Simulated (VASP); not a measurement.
Here is a VASP 6.6.1 calculation.

Contents of INCAR:

```
SYSTEM = In
ALGO = Normal
EDIFF = 1E-7
EDIFFG = -0.005
ENCUT = 600
GGA = PE
IBRION = 2
ISIF = 3
ISMEAR = -1
LASPH = .True.
LCHARG = .False.
LREAL = .False.
LWAVE = .False.
NELM = 100
NSW = 45
PREC = Accurate
SIGMA = 0.05
```

KPOINTS

```
k-points
0
Gamma
  11 11 11
  0 0 0
```

Contents of POSCAR:

```
In
1.0
    0.0000000000      3.3665427978      3.3665427978
    3.3665427978      0.0000000000      3.3665427978
    3.3665427978      3.3665427978      0.0000000000
In
2
Direct
   -0.1250000000     -0.1250000000     -0.1250000000
    0.1250000000      0.1250000000      0.1250000000
```

Potentials or basis: VASP PAW PBE potentials, release 64 (In_d).

The run is started by

```sh
$ cat potpaw_PBE.64/In_d/POTCAR > POTCAR
$ mpirun -np 1 vasp_std > vasp.out
```

Task: What does it give for the space group after relaxing (to 0.1 Å)?

Result: Fd-3m (No. 227).

Task: Estimate the band gap on the k mesh.

Result: Zero (bands 13 and 14 overlap by 3.01 eV).

Task: Estimate the relaxed cell.

Result: a = 4.763 Å, b = 4.763 Å, c = 4.763 Å, α = 60.00°, β = 60.00°, γ = 60.00°.

Task: What does it give for the relaxed volume?

Result: 38.21 Å³/atom.

Final structure:
```
In
1.0
     0.00000    3.36818    3.36818
     3.36818    0.00000    3.36818
     3.36818    3.36818    0.00000
In
2
Direct
  0.87500 0.87500 0.87500
  0.12500 0.12500 0.12500
```

Caveat: spin-orbit coupling is left out, which moves the levels of the heavy elements.

The PBE cell relaxation behind this (2 atoms in its input) took 70 s of wall time on one MPI rank of AMD EPYC 9R45 (Zen 5). The host was shared, so the time is rough.
